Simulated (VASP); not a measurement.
Here is a VASP 6.6.1 calculation.

INCAR

```
PREC = Accurate
ENCUT = 400
EDIFF = 1E-6
ISMEAR = 0
SIGMA = 0.02
LREAL = F
LASPH = T
NELM = 200
ALGO = Normal
ISIF = 2
LWAVE = F
LCHARG = T
LDIPOL = T
IDIPOL = 3
DIPOL = 0.5 0.5 0.500
GGA = PE
IVDW = 12
LELF = T
LVHAR = T
LVACPOTAV = T
NBANDS = 19
GGA_COMPAT = F
LMAXMIX = 6
NELMDL = -8
```

The input KPOINTS:

```
regular mesh
0
Gamma
  9 9 1
```

Contents of POSCAR:

```
LaTeCl
1.0
    4.0974925837      0.0000000000      0.0000000000
   -2.0487462919      3.5485326693      0.0000000000
    0.0000000000      0.0000000000     32.0000000000
La Te Cl
1 1 1
Direct
    0.0000000000      0.0000000000      0.4985035798
    0.3333333333      0.6666666667      0.5596179695
    0.3333333333      0.6666666667      0.4418784506
```

Potentials or basis: VASP PAW PBE potentials, release 64 (La, Te, Cl).

Run with:

```console
$ cat potpaw_PBE.64/La/POTCAR potpaw_PBE.64/Te/POTCAR potpaw_PBE.64/Cl/POTCAR > POTCAR
$ mpirun -np 1 vasp_std > vasp.out
```

**Question.** What does it give for the dispersion energy per atom?

**Answer.** -0.226 eV.

**Question.** What does it give for the largest force?

**Answer.** 0.005 eV/Å.

**Question.** What does it give for the band gap on the k mesh?

**Answer.** 1.33 eV (least direct gap 1.49 eV).

Forces on the atoms (eV/Å):
```
La   0.000  0.000 -0.002
Te   0.000  0.000 -0.003
Cl   0.000  0.000  0.005
```

Caveat: the cell differs from its parent crystal (biaxial strain -0.040, then relaxed in part); spin-orbit coupling is left out, which moves the levels of the heavy elements.

Timing: the PBE+D3(BJ) single point behind this (3 atoms in its input) took 1.9 min on one MPI rank of Intel Xeon 8481C. The host was shared with other jobs.
